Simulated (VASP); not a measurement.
Here is a VASP 6.6.1 calculation.

The input INCAR:

```
SYSTEM = Cs
PREC = Accurate ; ENCUT = 500
EDIFF = 1E-6 ; ISMEAR = -1
SIGMA = 0.1 ; LREAL = .False.
LASPH = .True. ; NELM = 120
ALGO = Normal ; ISIF = 2
LWAVE = .False. ; LCHARG = .False.
NBANDS = 10 ; GGA_COMPAT = .False.
```

KPOINTS

```
Automatic mesh
0
Gamma
  9 9 9
  0 0 0
```

File POSCAR:

```
Cs
1.0
    0.0000000000      3.6056363098      3.6056363098
    3.6056363098      0.0000000000      3.6056363098
    3.6056363098      3.6056363098      0.0000000000
Cs
1
Direct
    0.0000000000      0.0000000000      0.0000000000
```

Potentials or basis: VASP PAW LDA potentials, release 64 (Cs_sv).

Run with:

```bash
$ cat potpaw_LDA.64/Cs_sv/POTCAR > POTCAR
$ mpirun -np 1 vasp_std > vasp.out
```

Task: Predict the band gap on the k mesh.

Result: Zero (an odd number of electrons rules out a gap without spin polarisation).

Task: Estimate the pressure.

Result: 0.0 GPa.

Caveat: spin-orbit coupling is left out, which moves the levels of the heavy elements.

The LDA single point behind this needed 13 s on one MPI rank of Intel Xeon 8481C. The host was shared with other jobs, which can slow a run.
